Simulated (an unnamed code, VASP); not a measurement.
# GaN in VASP and in the unnamed code

File INCAR:

```
ALGO = Normal
EDIFF = 1E-7
ENCUT = 520
GGA = PE
ISIF = 2
ISMEAR = 0
LASPH = T
LCHARG = F
LREAL = F
LWAVE = F
NBANDS = 46
NELM = 100
PREC = Accurate
SIGMA = 0.05
```

The input KPOINTS:

```
k-points
0
Gamma
  6 6 6
```

POSCAR

```
GaN
1.0
    4.6433495107     -0.0126334759      0.0716684589
    0.0126334759     -4.7517675494     -0.0275803129
   -0.0716684589     -0.0275803129     -4.4085729608
Ga N
4 4
Direct
    0.0221694156      0.0360284600      0.0737290655
    0.5541050876      0.5672170551      0.0141306166
    0.4645798812     -0.0477609578      0.4712124793
    0.0230948779      0.4900315776      0.4491921896
    0.7521164720      0.8622455395      0.6609382658
    0.2002804413      0.2238065138      0.7790752085
    0.2801264661      0.6600015112      0.3024358514
    0.7035273581      0.2084303005      0.2492863234
```

Input for the unnamed code:

```yaml
crystal:
  lattice:
    - [4.6433495107, -0.0126334759, 0.0716684589]
    - [0.0126334759, -4.7517675494, -0.0275803129]
    - [-0.0716684589, -0.0275803129, -4.4085729608]
  atoms:
    - { symbol: Ga, position: [0.0221694156, 0.03602846, 0.0737290655] }
    - { symbol: Ga, position: [0.5541050876, 0.5672170551, 0.0141306166] }
    - { symbol: Ga, position: [0.4645798812, -0.0477609578, 0.4712124793] }
    - { symbol: Ga, position: [0.0230948779, 0.4900315776, 0.4491921896] }
    - { symbol: "N", position: [0.752116472, 0.8622455395, 0.6609382658] }
    - { symbol: "N", position: [0.2002804413, 0.2238065138, 0.7790752085] }
    - { symbol: "N", position: [0.2801264661, 0.6600015112, 0.3024358514] }
    - { symbol: "N", position: [0.7035273581, 0.2084303005, 0.2492863234] }
basis:
  ecutwfc: 420
kpoints:
  mp_grid: { grid: [6, 6, 6] }
hamiltonian:
  xc: pbe
scf:
  occupations: { method: gaussian, width: 0.05 }
output:
  forces: true
  stress: true
  eigenvalues: true
```

Change from the starting cell: all atoms moved at random (sigma 0.3 Å a component), cell strained at random (sigma 0.03).

Alike in both runs: task single point; functional PBE; k mesh 6 × 6 × 6; occupations gaussian, width 0.05 eV; no spin polarisation.

|  | VASP | unnamed code |
| --- | --- | --- |
| version | VASP 6.6.1 | unnamed code |
| potentials or method | VASP PAW PBE potentials, release 64 (Ga_d, N), cutoff 520 eV | scalar-relativistic, plane waves, PAW |
| valence electrons in the cell | 72 | 72 |

The unnamed code gave:

- gap on the k mesh at the Fermi level (eV): none
- pressure (GPa): 18.0
- traceless stress, the component that is largest in VASP (GPa): 17.11
- rms of the force components (eV/Å): 4.571

Estimate VASP's values.

gap on the k mesh at the Fermi level (eV): none; pressure (GPa): 17.6; traceless stress, the component that is largest in VASP (GPa): 16.74; rms of the force components (eV/Å): 4.485.

Atom by atom the forces differ by 0.096 eV/Å (rms over components). A gap of «none» marks a metal or a gap that the smearing closes. The functional is the same, so the differences come from potentials, cutoffs and numerics.

How long it took:

- unnamed code: 22 s of wall time on 1 thread of an Intel Xeon 6975P-C (Granite Rapids), started by `dft run input.yaml --threads 1 --pin off --max-ram 2560MiB --backend cpu --events-out ev --progress --plain --runs-dir out`.

Each run was timed once on a host shared with other jobs, which can slow it. A run may also have computed things that aren't shown. The unnamed code was a development build.
